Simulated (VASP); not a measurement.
Wanted: the native input for a VASP 6.6.1 run.

- Task: single point
- Functional: LDA
- Potentials or basis: VASP PAW LDA potentials, release 64 (W_sv)
- Cutoff: 500 eV
- k mesh: 14 × 14 × 14
- Occupations: fermi-dirac, width 0.1 eV
- Spin: no spin polarisation
- Dipole correction: no
- Further INCAR settings: ALGO = Normal; EDIFF = 1e-06; NBANDS = 13

The structure of W lies in POSCAR:

```
W
1.0
   -1.5446556987      1.5446556987      1.6605048761
    1.5446556987     -1.5446556987      1.6605048761
    1.5446556987      1.5446556987     -1.6605048761
W
1
Direct
    0.0000000000      0.0000000000      0.0000000000
```

These files were run (other wordings do the same):

INCAR

```
SYSTEM = W
PREC     = Accurate       ! precision mode
ENCUT    = 500            ! plane-wave cutoff, eV
EDIFF    = 1E-6           ! SCF threshold, eV
ISMEAR   = -1             ! smearing method
SIGMA    = 0.1            ! smearing width, eV
LREAL    = .FALSE.        ! projectors in reciprocal space
LASPH    = .TRUE.         ! aspherical terms in the spheres
NELM     = 120            ! most SCF steps
ALGO     = Normal         ! electronic algorithm
ISIF     = 2              ! what is computed and relaxed
LWAVE    = .FALSE.        ! write WAVECAR
LCHARG   = .FALSE.        ! write CHGCAR
NBANDS   = 13             ! bands
GGA_COMPAT= .FALSE.
```

KPOINTS

```
regular mesh
0
G
  14 14 14
  0 0 0
```

Potentials or basis: VASP PAW LDA potentials, release 64 (W_sv).

Launch:

```sh
$ cat potpaw_LDA.64/W_sv/POTCAR > POTCAR
$ mpirun -np 1 vasp_std > vasp.out
```

It gave:

| Property | Result |
| --- | --- |
| Pressure | -6.3 GPa |
| Band gap on the k mesh | zero (bands 7 and 8 overlap by 5.70 eV) |

Caveat: the stress differs along the axes, from -20 to 1 GPa; spin-orbit coupling is left out, which moves the levels of the heavy elements.

Wall time 32 s on 1 thread of Intel Xeon 8481C (shared host), peak memory 0.15 GiB.
